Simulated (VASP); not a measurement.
Wanted: the native input for a VASP 6.6.1 run.

- Task: single point
- Functional: PBE
- Potentials or basis: VASP PAW PBE potentials, release 64 (As, F, V_sv)
- Cutoff: 520 eV
- k mesh: 5 × 5 × 3
- Occupations: fermi-dirac, width 0.1 eV
- Spin: no spin polarisation
- Hubbard terms: V d U = 4.0 eV
- Dipole correction: no
- Further INCAR settings: ALGO = Normal; EDIFF = 1e-06; NBANDS = 34

The structure of VAsF lies in POSCAR:

```
VAsF
1.0
    3.3284380000      0.0000000000      0.0000000000
    0.0000000000      3.3284380000      0.0000000000
    0.0000000000      0.0000000000      7.5317970000
As F V
2 2 2
Direct
    0.2500000000      0.2500000000      0.6117000000
    0.7500000000      0.7500000000      0.3883000000
    0.7500000000      0.2500000000      0.0000000000
    0.2500000000      0.7500000000      0.0000000000
    0.2500000000      0.2500000000      0.2558000000
    0.7500000000      0.7500000000      0.7442000000
```

The input as run:

INCAR

```
SYSTEM = VAsF
ALGO = Normal
EDIFF = 1E-6
ENCUT = 520
GGA = PE
ISIF = 2
ISMEAR = -1
LASPH = .True.
LCHARG = .False.
LDAU = .True.
LDAUJ = 0 0 0
LDAUL = -1 -1 2
LDAUPRINT = 1
LDAUTYPE = 2
LDAUU = 0 0 4
LMAXMIX = 4
LREAL = .False.
LWAVE = .False.
NBANDS = 34
NELM = 150
PREC = Accurate
SIGMA = 0.1
```

KPOINTS

```
k-points
0
Gamma
  5 5 3
  0 0 0
```

Potentials or basis: VASP PAW PBE potentials, release 64 (As, F, V_sv).

Launch:

```bash
$ cat potpaw_PBE.64/As/POTCAR potpaw_PBE.64/F/POTCAR potpaw_PBE.64/V_sv/POTCAR > POTCAR
$ mpirun -np 1 vasp_std > vasp.out
```

It gave:

| Property | Result |
| --- | --- |
| Pressure | -2.1 GPa |
| Largest force | 3.804 eV/Å |
| Band gap on the k mesh | zero (band 25 reaches 7.13 eV, above the bottom of band 26 at 6.14 eV) |

Caveat: the k points lie up to 0.38 Å⁻¹ apart; the run has no spin polarisation; U without spin polarisation on a metal has little footing; forces of over 1 eV/Å act on the atoms, so gaps and moduli don't describe the material at rest.

Run time: 54 s on 1 thread of Intel Xeon 6975P-C, with other jobs on the host, peak memory 0.21 GiB.
